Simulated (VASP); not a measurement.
# Ti in VASP: single point with r2SCAN+rVV10

Aim: the single point of Ti with r2SCAN+rVV10.

Program: VASP 6.6.1. These are calculated values, not measurements. Logs are shortened: lines on timing, memory, paths and dates and some standing lists are left out, and cuts for length are marked.

## Step 1: The cell of the first run

The cell holds a slab with vacuum, 5 atoms: a = 2.889 Å, b = 2.889 Å, c = 33.176 Å, α = 90.00°, β = 90.00°, γ = 120.00°.

## Step 2: Single point, r2SCAN+rVV10

Contents of POSCAR:

```
Ti
1.0
    2.8893233582      0.0000000000      0.0000000000
   -1.4446616791      2.5022274279      0.0000000000
    0.0000000000      0.0000000000     33.1759595016
Ti
5
Direct
    0.6666666667      0.3333333333      0.2109961582
    0.3333333333      0.6666666667      0.2765850685
    0.6666666667      0.3333333333      0.3486265880
    0.3333333333      0.6666666667      0.4210622601
    0.6666666667      0.3333333333      0.4865147797
```

Contents of INCAR.step1:

```
ALGO = Normal
DIPOL = 0.5 0.5 0.349
EDIFF = 1E-5
ENCUT = 440
GGA = PE
GGA_COMPAT = False
IDIPOL = 3
ISMEAR = 1
LASPH = True
LCHARG = False
LDIPOL = True
LREAL = False
LWAVE = True
NBANDS = 38
NELM = 120
NELMDL = -8
PREC = Accurate
SIGMA = 0.1
```

Contents of INCAR.step2:

```
ALGO = Normal
BPARAM = 11.95
CPARAM = 0.0093
DIPOL = 0.5 0.5 0.349
EDIFF = 1E-6
ENCUT = 440
GGA_COMPAT = False
IDIPOL = 3
ISIF = 2
ISMEAR = 1
ISTART = 1
IVDW_NL = 2
LASPH = True
LCHARG = False
LDIPOL = True
LMIXTAU = True
LREAL = False
LUSE_VDW = True
LWAVE = False
METAGGA = R2SCAN
NBANDS = 38
NELM = 120
PREC = Accurate
SIGMA = 0.1
```

Contents of KPOINTS:

```
k-points
0
Gamma
  15 15 1
```

Potentials or basis: VASP PAW PBE potentials, release 64 (Ti_sv).

Started as:

```
$ cat potpaw_PBE.64/Ti_sv/POTCAR > POTCAR
$ cp INCAR.step1 INCAR
$ mpirun -np 1 vasp_std > vasp.out
$ cp INCAR.step2 INCAR
$ mpirun -np 1 vasp_std > vasp.out
```

OUTCAR:

```text
BPARAM = 11.95
   EDIFF = 1E-6
   ENCUT = 440
   ISIF = 2
   ISMEAR = 1
   ISTART = 1
   IVDW_NL = 2
   LASPH = True
   LREAL = False
   METAGGA = R2SCAN
   NELM = 120
   PREC = Accurate

 ion  position               nearest neighbor table
   1  0.667  0.333  0.211-   2 2.74   2 2.74   2 2.74
   2  0.333  0.667  0.277-   1 2.74   1 2.74   1 2.74   3 2.91   3 2.91   3 2.91
   3  0.667  0.333  0.349-   2 2.91   2 2.91   2 2.91
   4  0.333  0.667  0.421-   5 2.74   5 2.74   5 2.74
   5  0.667  0.333  0.487-   4 2.74   4 2.74   4 2.74

  LATTYP: Found a hexagonal cell.
 ALAT       =     2.8893233582
 C/A-ratio  =    11.4822591274

  Lattice vectors:

 A1 = (   2.8893233582,   0.0000000000,   0.0000000000)
 A2 = (  -1.4446616791,   2.5022274279,   0.0000000000)
 A3 = (   0.0000000000,   0.0000000000,  33.1759595016)

Analysis of symmetry for initial positions (statically):
=====================================================================
 Subroutine PRICEL returns:
 Original cell was already a primitive cell.

 Routine SETGRP: Setting up the symmetry group for a
 hexagonal supercell.

 Subroutine GETGRP returns: Found  6 space group operations
 (whereof  6 operations were pure point group operations)
 out of a pool of 24 trial point group operations.

The static configuration has the point symmetry C_3v.

Analysis of symmetry for dynamics (positions and initial velocities):
=====================================================================
 Subroutine PRICEL returns:
 Original cell was already a primitive cell.

 Routine SETGRP: Setting up the symmetry group for a
 hexagonal supercell.

 Subroutine GETGRP returns: Found  6 space group operations
 (whereof  6 operations were pure point group operations)
 out of a pool of 24 trial point group operations.

The dynamic configuration has the point symmetry C_3v.

 Subroutine INISYM returns: Found  6 space group operations
 (whereof  6 operations are pure point group operations),
 and found     1 'primitive' translations

----------------------------------------------------------------------------------------

                                     Primitive cell

  volume of cell :     239.8537

  direct lattice vectors                    reciprocal lattice vectors
     2.889323358  0.000000000  0.000000000     0.346101795  0.199821964  0.000000000
    -1.444661679  2.502227428  0.000000000     0.000000000  0.399643929  0.000000000
     0.000000000  0.000000000 33.175959502     0.000000000  0.000000000  0.030142308

  length of vectors
[... 100 lines left out ...]
   NUPDOWN=      -1.0000    fix difference up-down
   EMIN   =  10.00;   EMAX   =-10.00  energy-range for DOS
   EFERMI =   0.00;   METHOD = LEGACY
   ISMEAR =     1;   SIGMA  =   0.10  broadening in eV -4-tet -1-fermi 0-gaus
   EFERMI_NEDOS =   21; number of points for ismear=-14 and -15
   IALGO  =     38    algorithm
   IMIX   =      4    mixing-type and parameters
     AMIX     =   0.40;   BMIX     =  1.00
     AMIX_MAG =   1.60;   BMIX_MAG =  1.00
  volume/ion in A,a.u.               =      47.97       323.72
  Fermi-wavevector in a.u.,A,eV,Ry     =   1.031517  1.949285 14.476974  1.064028
  Thomas-Fermi vector in A             =   2.165669
   LORBIT       =      0    0 simple, 1 ext, 2 COOP (PROOUT), +10 PAW based schemes
   METAGGA = R2SCAN    functional components
   LHFCALC =     F    Hartree Fock is set to
   AEXX    =    0.0000 exact exchange contribution
   IVDW_NL    =     2    kernel type
   BPARAM     =11.9500
   IVDW    =     0    specifies the selected vdW correction
   LEPSILON=     F    determine dielectric tensor
   LRPA    =     F    only Hartree local field effects (RPA)
 non-spin polarized calculation
 Methfessel and Paxton  Order N= 1 SIGMA  =   0.10
  energy-cutoff  :      440.00
  volume of cell :      239.85
 maximum number of plane-waves:      5109
 NGX is ok and might be reduce to    20

 dipolmoment           0.000000      0.000000      0.000625 electrons x Angstroem

 number of electron      60.0000009 magnetization

 dipolmoment           0.000000      0.000000     -0.000494 electrons x Angstroem

 Free energy of the ion-electron system (eV)
  ---------------------------------------------------
  ext. energy  EPLUGINS =         0.00000000
  ---------------------------------------------------
  free energy    TOTEN  =       -61.11483613 eV

  energy without entropy =      -61.11340356  energy(sigma->0) =      -61.11435861

 E-fermi :   0.0942     XC(G=0):  -4.9852

 val. band max:        0.0941121532   @ k =   0.3333   0.2000   0.0000
 cond. band min:       0.0946141942   @ k =   0.3333   0.2667   0.0000
 fundamental gap:      0.0005020410
 Fermi energy:         0.0941532539

 k-point     1 :       0.0000    0.0000    0.0000
  band No.  band energies     occupation
      1     -59.1210      2.00000
      2     -59.1196      2.00000
      3     -58.9859      2.00000
      4     -58.9001      2.00000
      5     -58.8800      2.00000
      6     -34.6368      2.00000
[... 973 lines left out ...]
     37       1.5839     -0.00000
     38       2.0434     -0.00000

 [... further k-points ...]

------------------------ aborting loop because EDIFF is reached ----------------------------------------

 vacuum level on the upper side and lower side of the slab       (xc-potential included)         0.052         0.034

  FORCE on cell =-STRESS in cart. coord.  units (eV):
  Direction    XX          YY          ZZ          XY          YZ          ZX
  --------------------------------------------------------------------------------------
  -------------------------------------------------------------------------------------
  Total        0.6804307      0.6804307     -0.1015215      0.0000000      0.0000000      0.0000000
  in kB        4.5451481      4.5451481     -0.6781447      0.0000000      0.0000000      0.0000000
  external PRESSURE =       2.8040505 kB  Pullay stress =       0.0000000 kB

 VOLUME and BASIS-vectors are now :
 -----------------------------------------------------------------------------
  energy-cutoff  :      440.00
  volume of cell :      239.85
      direct lattice vectors                 reciprocal lattice vectors
     2.889323358  0.000000000  0.000000000     0.346101795  0.199821964  0.000000000
    -1.444661679  2.502227428  0.000000000     0.000000000  0.399643929  0.000000000
     0.000000000  0.000000000 33.175959502     0.000000000  0.000000000  0.030142308

 POSITION                                       TOTAL-FORCE (eV/Angst)
 -----------------------------------------------------------------------------------
      1.44466      0.83408      7.00000         0.000000      0.000000     -0.041374
     -0.00000      1.66815      9.17598         0.000000      0.000000      0.017285
      1.44466      0.83408     11.56602        -0.000000     -0.000000      0.028690
     -0.00000      1.66815     13.96914        -0.000000      0.000000     -0.062405
      1.44466      0.83408     16.14059        -0.000000     -0.000000      0.057805
 -----------------------------------------------------------------------------------
    total drift:                                0.000000     -0.000000     -0.002502

  FREE ENERGIE OF THE ION-ELECTRON SYSTEM (eV)
  ---------------------------------------------------
  free  energy   TOTEN  =       -61.1148361344 eV

  energy  without entropy=      -61.1134035620  energy(sigma->0) =      -61.11435861

 vacuum level on the upper side and lower side of the slab         4.884         4.868
```

OSZICAR.step1:

```text
N       E                     dE             d eps       ncg     rms          rms(c)
DAV:   1     0.677215886756E+03    0.67722E+03   -0.31566E+04  2500   0.144E+03
DAV:   2     0.550021729760E+02   -0.62221E+03   -0.61042E+03  2160   0.477E+02
DAV:   3    -0.265453300200E+02   -0.81548E+02   -0.79527E+02  3558   0.150E+02
[... 27 lines left out ...]
DAV:  31    -0.373314963478E+02   -0.32148E-04   -0.77556E-06  1288   0.164E-02    0.123E-02
DAV:  32    -0.373315399054E+02   -0.43558E-04   -0.76687E-06  1266   0.217E-02    0.522E-03
DAV:  33    -0.373315650553E+02   -0.25150E-04   -0.43315E-06  1254   0.178E-02    0.237E-03
DAV:  34    -0.373315797884E+02   -0.14733E-04   -0.24933E-06  1222   0.999E-03    0.303E-03
DAV:  35    -0.373315881624E+02   -0.83741E-05   -0.13476E-06  1206   0.853E-03
   1 F= -.37331588E+02 E0= -.37331155E+02  d E =-.129948E-02
```

It took 63 min on 1 thread of Oxide Virtual Turin-like, shared host; peak memory 0.71 GiB.

Results:

* Free energy: -61.1148 eV
* Largest force: 0.062 eV/Å
* Band gap on the k mesh: zero (bands 30 and 31 overlap by 1.31 eV)

Forces on the atoms (eV/Å):
```
Ti   0.000  0.000 -0.041
Ti   0.000  0.000  0.017
Ti   0.000  0.000  0.029
Ti   0.000  0.000 -0.062
Ti   0.000  0.000  0.058
```

Caveat: the PAW data sets were made with another functional, which shifts forces and pressure a little.
